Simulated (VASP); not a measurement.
# Al15GaN15 (a cell with a defect): single point with r2SCANh

Al15GaN15 (a cell with a defect):

```
Al Ga N
1.0
     6.25951    0.00000    0.00000
    -3.12976    5.42090    0.00000
     0.00000    0.00000   10.03481
Al Ga N
15 1 15
Cartesian
  1.5690 0.9006 2.4458
  1.5753 0.8970 7.5519
  0.0018 1.8054 9.9698
  0.0016 3.6154 2.4459
  -1.5549 4.5208 4.9368
  0.0018 3.6224 7.5514
  -1.5665 4.5139 10.0242
  4.6933 0.9003 2.4459
  3.1311 1.7957 4.9369
  4.6878 0.8969 7.5513
  3.1316 1.8097 10.0242
  3.1314 3.6125 2.4768
  1.5579 4.5206 4.9368
  3.1314 3.6125 7.4901
  1.5702 4.5139 10.0241
  0.0010 1.8053 5.0373
  0.0014 1.8054 1.8706
  1.5847 0.8917 9.4608
  1.6124 0.8754 4.3528
  0.0015 3.6658 4.3529
  -1.5761 4.5085 1.9003
  0.0019 3.6329 9.4603
  -1.5704 4.5118 6.9139
  4.6494 0.8749 4.3527
  3.1313 1.8206 1.9003
  4.6786 0.8917 9.4604
  3.1314 1.8138 6.9139
  3.1314 3.6124 4.4305
  1.5794 4.5083 1.9003
  3.1317 3.6126 9.4133
  1.5737 4.5117 6.9136
```

```
Program             : VASP 6.6.1
Task                : single point
Functional          : r2SCANh
Potentials or basis : VASP PAW PBE potentials, release 64 (Al, Ga_d, N)
Cutoff              : 580 eV
k mesh              : 1 × 1 × 1
Occupations         : fermi-dirac, width 0.01 eV
Spin                : collinear spin
Fixed moment        : 1 μB
```

```json
{
 "Pressure": "-3.9 GPa",
 "Largest force": "0.267 eV/Å",
 "Net moment": "1.00 μB per cell",
 "Site moments": "Al +0.00, +0.01, -0.00 (each value once); Ga +0.22; N +0.00, +0.02, +0.03, +0.01, -0.00 (each value once) μB",
 "Valence electrons inside the program's atomic spheres": "Al 0.81, 0.80, 0.82 (each value once); Ga 11.71; N 3.90, 3.92, 3.86, 3.91 (each value once)"
}
```

Forces on the atoms (eV/Å):
```
Al  -0.035  0.021  0.039
Al   0.152 -0.088  0.096
Al  -0.001  0.001 -0.016
Al  -0.001 -0.046  0.038
Al   0.011  0.007  0.010
Al  -0.002  0.176  0.098
Al   0.002  0.001  0.018
Al   0.041  0.025  0.037
Al  -0.001 -0.012  0.009
Al  -0.153 -0.087  0.100
Al   0.001 -0.003  0.018
Al   0.000  0.000  0.030
Al  -0.010  0.005  0.009
Al   0.000  0.000  0.005
Al  -0.002  0.002  0.017
Ga   0.001  0.002 -0.267
N    0.001 -0.001 -0.007
N    0.050 -0.031  0.003
N   -0.019  0.011 -0.027
N   -0.002 -0.024 -0.028
N    0.014  0.008 -0.045
N   -0.002  0.061  0.005
N   -0.008 -0.005  0.007
N    0.022  0.015 -0.028
N    0.000 -0.018 -0.046
N   -0.053 -0.030  0.003
N    0.000  0.011  0.007
N    0.000 -0.001 -0.067
N   -0.015  0.009 -0.047
N   -0.001 -0.001  0.017
N    0.010 -0.006  0.009
```

Stress tensor (GPa, compression positive):
```
-1.03  0.00  0.00
 0.00 -1.03  0.00
 0.00  0.00 -9.53
```

Wall time 19 min on 1 thread of Oxide Virtual Turin-like Processor (shared host), peak memory 0.7 GiB.

Caveat: the k points lie up to 1.16 Å⁻¹ apart, too coarse for converged energies, forces and pressures; the PAW data sets were made with another functional, which shifts forces and pressure a little; the total moment is fixed, so each spin has its own Fermi level and the state may be an excited one.
